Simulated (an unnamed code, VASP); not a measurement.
## Two plane-wave programs on NbTe

INCAR

```
PREC = Accurate ; ENCUT = 600
EDIFF = 1E-7 ; ISMEAR = -1
SIGMA = 0.05 ; LREAL = False
LASPH = True ; NELM = 60
ALGO = Normal ; ISIF = 3
LWAVE = False ; LCHARG = False
GGA = RE ; IVDW = 13
IBRION = 2 ; NSW = 60
EDIFFG = -0.01
```

KPOINTS

```
Automatic mesh
0
Gamma
  8 8 7
```

POSCAR

```
NbTe
1.0
    3.7029743866      0.0000000000      0.0000000000
   -1.8514871933      3.2068698884      0.0000000000
    0.0000000000      0.0000000000      3.6942110000
Te Nb
1 1
Direct
    0.6666666667      0.3333333333      0.0000000000
    0.0000000000      0.0000000000      0.5000000000
```

File input.yaml:

```yaml
crystal:
  lattice:
    - [3.7029743866, 0.0, 0.0]
    - [-1.8514871933, 3.2068698884, 0.0]
    - [0.0, 0.0, 3.694211]
  atoms:
    - { symbol: Te, position: [0.6666666667, 0.3333333333, 0.0] }
    - { symbol: Nb, position: [0.0, 0.0, 0.5] }
hamiltonian:
  xc: revpbe
  pseudopotentials: { kind: paw }
  dispersion: d4
kpoints:
  mp_grid: { grid: [8, 8, 7] }
scf:
  occupations: { method: fermi_dirac, width: 0.05 }
output:
  forces: true
  stress: true
  eigenvalues: true
relax:
  f_tol: 0.01
  max_steps: 40
  cell: { stress_tol: 0.05 }
```

Alike in both runs: task relaxation of cell and atoms; functional revPBE; dispersion D4; k mesh 8 × 8 × 7; occupations fermi-dirac, width 0.05 eV; no spin polarisation.

```csv
,VASP,unnamed code
version,VASP 6.6.1,unnamed code
potentials or method,"VASP PAW PBE potentials, release 64 (Te, Nb_sv)",unnamed-code PAW
plane-wave cutoff (eV),600,420
valence electrons in the cell,19,29
```

VASP gave:

* gap on the k mesh at the Fermi level, each at its own relaxed structure (eV): none
* relaxed volume (Å³/atom): 21.02
* relaxed length of the cell vector where the two differ most in proportion (Å): 3.687

Task: Estimate the unnamed code's values.

Result: gap on the k mesh at the Fermi level, each at its own relaxed structure (eV): none; relaxed volume (Å³/atom): 21.07; relaxed length of the cell vector where the two differ most in proportion (Å): 3.691.

VASP's potentials were made for PBE, not for revPBE. A gap of «none» marks a metal or a gap that the smearing closes. VASP's potentials hold 19 valence electrons a cell and the unnamed code's 29, so a difference there can come from the potentials and not from the codes.

Neither program's run includes spin-orbit coupling. Noted on the unnamed code's run: the plane-wave basis is chosen anew once the cell has moved, so the energies of steps on either side of that aren't comparable.

Run times:

- unnamed code: 9.6 s of wall time on 2 threads of an Arm Neoverse V2, started by `dft run input.yaml --threads 2 --pin off --max-ram 5632MiB --backend cpu --events-out ev --progress --plain --runs-dir out`.

Each time is that of a single run on a shared host, so it is rough. The unnamed code's time covers its whole relaxation, of 6 steps. The unnamed code was a development build.
